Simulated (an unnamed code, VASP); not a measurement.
## One calculation of BiOs, two programs

```
Os Bi
1.0
     0.00000    3.02533    3.02533
     3.08584    0.00000    3.02533
     3.08584    3.02533    0.00000
Os Bi
1 1
Direct
  0.00000 0.00000 0.00000
  0.25000 0.25000 0.25000
```

Change from the starting cell: strain e1 = +0.02, atoms carried along.

Alike in both runs: task single point; functional PBEsol; k mesh 10 × 10 × 10; occupations gaussian, width 0.05 eV; no spin polarisation.

```csv
,VASP,unnamed code
version,VASP 6.6.1,unnamed code
potentials or method,"VASP PAW PBE potentials, release 64 (Os, Bi_d)","scalar-relativistic, plane waves, PAW"
plane-wave cutoff (eV),520,420
valence electrons in the cell,23,31
```

|  | VASP | unnamed code | unnamed code less VASP |
| --- | --- | --- | --- |
| gap on the k mesh at the Fermi level (eV) | none | none | - |
| pressure (GPa) | -1.8 | -1.9 | -0.13 |
| traceless stress, the component that is largest in VASP (GPa) | -0.09 | -0.10 | -0.004 |

VASP's potentials were made for PBE, not for PBEsol. A gap of «none» marks a metal or a gap that the smearing closes. VASP's potentials hold 23 valence electrons a cell and the unnamed code's 31, so a difference there can come from the potentials and not from the codes.

Spin-orbit coupling is off throughout.

Cost of the runs:

|  | VASP | unnamed code |
| --- | --- | --- |
| wall time | not given | 2.6 s |
| run on | 1 core | 4 threads |
| processor | Intel Xeon 8259CL | not recorded |
| launch command | `mpirun -np 1 vasp_std > vasp.out` | `dft run input.yaml --threads 4 --pin off --max-ram 4096MiB --backend cpu --events-out ev --progress --plain --runs-dir out` |

Each time is that of a single run on a shared host, so it is rough. A time includes anything else that the run computed. The unnamed code was a development build.
